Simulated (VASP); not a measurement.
Here is a VASP 6.6.1 calculation.

Contents of INCAR:

```
SYSTEM = SnPb3Se4
PREC = Accurate
ENCUT = 520
EDIFF = 1E-6
ISMEAR = 0
SIGMA = 0.1
LREAL = .FALSE.
LASPH = .TRUE.
NELM = 60
ALGO = Normal
ISIF = 2
LWAVE = .FALSE.
LCHARG = .TRUE.
GGA = PE
LELF = .TRUE.
LVHAR = .TRUE.
NBANDS = 50
```

File KPOINTS:

```
regular mesh
0
G
  6 6 8
  0 0 0
```

POSCAR

```
SnPb3Se4
1.0
    4.2827172907     -6.0554742856      0.0000000000
    4.2827172907      6.0554742856      0.0000000000
    0.0000000000      0.0000000000      4.2809153769
Sn Pb Se
1 3 4
Direct
    0.0000000000      0.0000000000      0.0000000000
    0.0000000000      0.5000000000      0.5000000000
    0.5000000000      0.0000000000      0.5000000000
    0.5000000000      0.5000000000      0.0000000000
    0.7529054896      0.2470945104      0.0000000000
    0.7556319805      0.7556319805      0.5000000000
    0.2443680195      0.2443680195      0.5000000000
    0.2470945104      0.7529054896      0.0000000000
```

Potentials or basis: VASP PAW PBE potentials, release 64 (Sn_d, Pb_d, Se).

Command:

```console
$ cat potpaw_PBE.64/Sn_d/POTCAR potpaw_PBE.64/Pb_d/POTCAR potpaw_PBE.64/Se/POTCAR > POTCAR
$ mpirun -np 1 vasp_std > vasp.out
```

Task: What does it give for the band gap on the k mesh?

Result: 0.02 eV.

Task: What does it give for the pressure?

Result: 3.3 GPa.

Caveat: the cell stands under pressure; spin-orbit coupling is left out, which moves the levels of the heavy elements. A k mesh can miss the band edges.

Run time: the PBE single point behind this (8 atoms in its input) took 19 min on one MPI rank of Intel Xeon 8481C. The host was shared, so the time is rough.
